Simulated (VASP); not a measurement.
Set up this calculation in VASP 6.6.1, as the native input.

```
Task                   : single point
Functional             : r2SCAN
Potentials or basis    : VASP PAW PBE potentials, release 64 (Ru_pv, F, Br)
Cutoff                 : 520 eV
k mesh                 : 12 × 12 × 1
Occupations            : fermi-dirac, width 0.02 eV
Spin                   : no spin polarisation
Dipole correction      : yes
Further INCAR settings : ALGO = Normal; EDIFF = 1e-06; NBANDS = 21
```

RuBrF, a slab with vacuum:

```
Ru F Br
1.0
     3.54554    0.00000    0.00000
    -1.77277    3.07052    0.00000
     0.00000    0.00000   29.30885
Ru F Br
1 1 1
Direct
  0.00000 0.00000 0.31008
  0.33333 0.66667 0.34366
  0.66667 0.33333 0.26749
```

These files were run (other wordings do the same):

POSCAR

```
RuBrF
1.0
    3.5455365902      0.0000000000      0.0000000000
   -1.7727682951      3.0705247572      0.0000000000
    0.0000000000      0.0000000000     29.3088474904
Ru F Br
1 1 1
Direct
    0.0000000000      0.0000000000      0.3100824684
    0.3333333333      0.6666666667      0.3436555290
    0.6666666667      0.3333333333      0.2674855345
```

INCAR.step1

```
ALGO     = Normal         # electronic algorithm
DIPOL    = 0.5 0.5 0.307
EDIFF    = 1E-4           # SCF threshold, eV
ENCUT    = 520            # plane-wave cutoff, eV
GGA      = PE             # functional
IDIPOL   = 3            
ISMEAR   = -1             # smearing method
LASPH    = True           # aspherical terms in the spheres
LCHARG   = False          # write CHGCAR
LDIPOL   = True         
LREAL    = False          # projectors in reciprocal space
LWAVE    = True           # write WAVECAR
NBANDS   = 21             # bands
NELM     = 80             # most SCF steps
PREC     = Accurate       # precision mode
SIGMA    = 0.02           # smearing width, eV
```

INCAR.step2

```
ALGO     = Normal         # electronic algorithm
DIPOL    = 0.5 0.5 0.307
EDIFF    = 1E-6           # SCF threshold, eV
ENCUT    = 520            # plane-wave cutoff, eV
IDIPOL   = 3            
ISIF     = 2              # what is computed and relaxed
ISMEAR   = -1             # smearing method
ISTART   = 1            
LASPH    = True           # aspherical terms in the spheres
LCHARG   = False          # write CHGCAR
LDIPOL   = True         
LMIXTAU  = True         
LREAL    = False          # projectors in reciprocal space
LWAVE    = False          # write WAVECAR
METAGGA  = R2SCAN         # meta-GGA
NBANDS   = 21             # bands
NELM     = 80             # most SCF steps
PREC     = Accurate       # precision mode
SIGMA    = 0.02           # smearing width, eV
```

KPOINTS

```
k-points
0
Gamma
  12 12 1
```

Potentials or basis: VASP PAW PBE potentials, release 64 (Ru_pv, F, Br).

Launch:

```sh
$ cat potpaw_PBE.64/Ru_pv/POTCAR potpaw_PBE.64/F/POTCAR potpaw_PBE.64/Br/POTCAR > POTCAR
$ cp INCAR.step1 INCAR
$ mpirun -np 1 vasp_std > vasp.out
$ cp INCAR.step2 INCAR
$ mpirun -np 1 vasp_std > vasp.out
```

Results of the run:

```json
{
 "Largest force": "0.033 eV/Å",
 "Band gap on the k mesh": "1.49 eV (least direct gap 1.68 eV)"
}
```

Caveat: the PAW data sets were made with another functional, which shifts forces and pressure a little.

Run time: 17 min on 1 thread of Intel Xeon 8259CL (shared host), peak memory 0.55 GiB.
